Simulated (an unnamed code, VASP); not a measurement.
HC12: VASP beside the unnamed code

Contents of INCAR:

```
SYSTEM = HC12
PREC = Accurate
ENCUT = 520
EDIFF = 1E-7
ISMEAR = 0
SIGMA = 0.05
LREAL = Auto
LASPH = .True.
NELM = 60
ALGO = Normal
ISIF = 2
LWAVE = .False.
LCHARG = .True.
LDIPOL = .True.
IDIPOL = 3
DIPOL = 0.5 0.5 0.290
GGA = PE
LELF = .True.
LVHAR = .True.
LVACPOTAV = .True.
NBANDS = 68
```

Contents of KPOINTS:

```
Automatic mesh
0
Gamma
  5 5 1
  0 0 0
```

POSCAR

```
HC12
1.0
    5.0509324483      0.0000000000      0.0000000000
    0.0000000000      5.0509324483      0.0000000000
    0.0000000000      0.0000000000     22.3754933530
C H
24 2
Direct
    0.0000000000      0.2500000000      0.1787670080
    0.0000000000      0.7500000000      0.1787670080
    0.5000000000      0.2500000000      0.1787670080
    0.5000000000      0.7500000000      0.1787670080
    0.0000000000      0.0000000000      0.2186716990
    0.0000000000      0.5000000000      0.2186716990
    0.5000000000      0.0000000000      0.2186716990
    0.5000000000      0.5000000000      0.2186716990
    0.2500000000      0.0000000000      0.2585763899
    0.2500000000      0.5000000000      0.2585763899
    0.7500000000      0.0000000000      0.2585763899
    0.7500000000      0.5000000000      0.2585763899
    0.2500000000      0.2500000000      0.2976014419
    0.2500000000      0.7500000000      0.2976014419
    0.7500000000      0.2500000000      0.2976014419
    0.7500000000      0.7500000000      0.2976014419
    0.0000000000      0.2500000000      0.3394883053
    0.0000000000      0.7500000000      0.3394883053
    0.5000000000      0.2500000000      0.3394883053
    0.5000000000      0.7500000000      0.3394883053
    0.0000000000      0.0000000000      0.3743154719
    0.0000000000      0.5000000000      0.3743154719
    0.5000000000      0.0000000000      0.3743154719
    0.5000000000      0.5000000000      0.3743154719
    0.8830908934      0.3750000000      0.4373308422
    1.1169091066      0.3750000000      0.4373308422
```

Input for the unnamed code:

```yaml
crystal:
  lattice:
    - [5.0509324483, 0.0, 0.0]
    - [0.0, 5.0509324483, 0.0]
    - [0.0, 0.0, 22.375493353]
  atoms:
    - { symbol: C, position: [0.0, 0.25, 0.178767008] }
    - { symbol: C, position: [0.0, 0.75, 0.178767008] }
    - { symbol: C, position: [0.5, 0.25, 0.178767008] }
    - { symbol: C, position: [0.5, 0.75, 0.178767008] }
    - { symbol: C, position: [0.0, 0.0, 0.218671699] }
    - { symbol: C, position: [0.0, 0.5, 0.218671699] }
    - { symbol: C, position: [0.5, 0.0, 0.218671699] }
    - { symbol: C, position: [0.5, 0.5, 0.218671699] }
    - { symbol: C, position: [0.25, 0.0, 0.2585763899] }
    - { symbol: C, position: [0.25, 0.5, 0.2585763899] }
    - { symbol: C, position: [0.75, 0.0, 0.2585763899] }
    - { symbol: C, position: [0.75, 0.5, 0.2585763899] }
    - { symbol: C, position: [0.25, 0.25, 0.2976014419] }
    - { symbol: C, position: [0.25, 0.75, 0.2976014419] }
    - { symbol: C, position: [0.75, 0.25, 0.2976014419] }
    - { symbol: C, position: [0.75, 0.75, 0.2976014419] }
    - { symbol: C, position: [0.0, 0.25, 0.3394883053] }
    - { symbol: C, position: [0.0, 0.75, 0.3394883053] }
    - { symbol: C, position: [0.5, 0.25, 0.3394883053] }
    - { symbol: C, position: [0.5, 0.75, 0.3394883053] }
    - { symbol: C, position: [0.0, 0.0, 0.3743154719] }
    - { symbol: C, position: [0.0, 0.5, 0.3743154719] }
    - { symbol: C, position: [0.5, 0.0, 0.3743154719] }
    - { symbol: C, position: [0.5, 0.5, 0.3743154719] }
    - { symbol: H, position: [0.8830908934, 0.375, 0.4373308422] }
    - { symbol: H, position: [1.1169091066, 0.375, 0.4373308422] }
basis:
  ecutwfc: 420
kpoints:
  mp_grid: { grid: [5, 5, 1] }
hamiltonian:
  xc: pbe
  pseudopotentials: { kind: paw, paw: { folder: soft_1 } }
scf:
  occupations: { method: gaussian, width: 0.05 }
output:
  forces: true
  eigenvalues: true
efield:
  axis: 3
  dipole_correction: true
  ramp_width: 0.04
```

Alike in both runs: task single point; functional PBE; k mesh 5 × 5 × 1; occupations gaussian, width 0.05 eV; no spin polarisation.

```csv
,VASP,unnamed code
version,VASP 6.6.1,unnamed code
potentials or method,"VASP PAW PBE potentials, release 64 (C, H)","scalar-relativistic, plane waves, PAW"
plane-wave cutoff (eV),520,420
valence electrons in the cell,98,98
```

VASP gave:

```
gap on the k mesh at the Fermi level (eV)  : none
rms of the force components (eV/Å)         : 0.938
work function, face that differs most (eV) : 7.54
```

Problem. What did the unnamed code give for the same quantities?

Solution. gap on the k mesh at the Fermi level (eV): none; rms of the force components (eV/Å): 0.940; work function, face that differs most (eV): 7.55.

Atom by atom the forces differ by 0.013 eV/Å (rms over components). A gap of «none» marks a metal or a gap that the smearing closes. With one functional, cell and mesh, what is left measures potentials, basis and numerics.

Cost of the runs:

- unnamed code: 44 s of wall time on 2 threads of an Arm Neoverse N1, started by `dft run input.yaml --threads 2 --pin off --max-ram 6144MiB --backend cpu --events-out ev --progress --plain --runs-dir out`.

Each time is that of a single run on a shared host, so it is rough. A run may also have computed things that aren't shown. The unnamed code was a development build. These times show the scale of the cost.
